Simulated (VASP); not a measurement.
## SiO2: single point with r2SCAN

SiO2:

```xyz
18
Lattice="7.5063 0.0000 0.0000 -3.7532 6.5006 0.0000 0.0000 0.0000 7.2953" Properties=species:S:1:pos:R:3 pbc="T T T"
Si    1.1074    4.9731    3.0397
Si    2.6457    1.5275    6.6874
Si    0.0000    3.0550    5.4715
Si    4.8606    1.5275    4.2556
Si    3.7532    3.4456    1.8238
Si   -1.1074    4.9731    0.6079
O     3.1707    2.5032    0.6079
O    -2.5273    4.3775    1.2159
O     4.3356    2.5032    3.0397
O     2.5273    4.3775    2.4318
O     1.2258    2.1232    6.0795
O     3.7532    1.4943    5.4715
O    -0.5825    3.9975    6.6874
O     2.4516    0.0000    0.0000
O    -1.2258    2.1232    4.8636
O     0.0000    5.0063    1.8238
O     0.5825    3.9975    4.2556
O     5.0547    0.0000    3.6477
```

- Program: VASP 6.6.1
- Task: single point
- Functional: r2SCAN
- Potentials or basis: VASP PAW PBE potentials, release 64 (Si, O)
- Cutoff: 660 eV
- k mesh: 6 × 6 × 4
- Occupations: gaussian, width 0.02 eV
- Spin: no spin polarisation
- Dipole correction: no
- Further INCAR settings: ALGO = Normal; EDIFF = 1e-06; NBANDS = 63

| Quantity | Value |
| --- | --- |
| Pressure | -10.9 GPa |
| Largest force | 0.012 eV/Å |
| Band gap on the k mesh | 5.97 eV (least direct gap 6.15 eV) |

Forces on the atoms (eV/Å):
```
Si   0.011  0.006  0.000
Si  -0.011 -0.006  0.000
Si   0.000 -0.012  0.000
Si   0.011 -0.006  0.000
Si   0.000  0.012  0.000
Si  -0.011  0.006  0.000
O   -0.002  0.001  0.000
O    0.005 -0.008  0.000
O    0.002  0.001  0.000
O   -0.005 -0.008  0.000
O    0.005  0.008  0.000
O    0.000 -0.002  0.000
O   -0.002 -0.001  0.000
O    0.009  0.000  0.000
O   -0.005  0.008  0.000
O    0.000  0.002  0.000
O    0.002 -0.001  0.000
O   -0.009  0.000  0.000
```

Levels at points of the mesh, in eV from the valence-band top:
```tsv
k point	band 45	band 46	band 47	band 48	band 49	band 50	band 51	band 52
(0.00, 0.00, 0.00)	-0.27	-0.21	-0.18	-0.18	5.97	8.65	9.09	9.09
(0.50, 0.00, 0.00)	-0.31	-0.11	-0.08	-0.02	7.16	7.42	8.91	9.00
(0.00, 0.00, 0.50)	-0.22	-0.22	-0.06	-0.06	7.05	7.05	9.01	9.01
(0.50, 0.00, 0.50)	-0.08	-0.08	-0.03	-0.03	7.88	7.88	8.24	8.24
```

It took 45 min on 1 thread of Intel(R) Xeon(R) Platinum 8488C (Sapphire Rapids), with other jobs on the host, peak memory 0.91 GiB.

Caveat: the cell stands under tension; the PAW data sets were made with another functional, which shifts forces and pressure a little. A k mesh can miss the band edges.
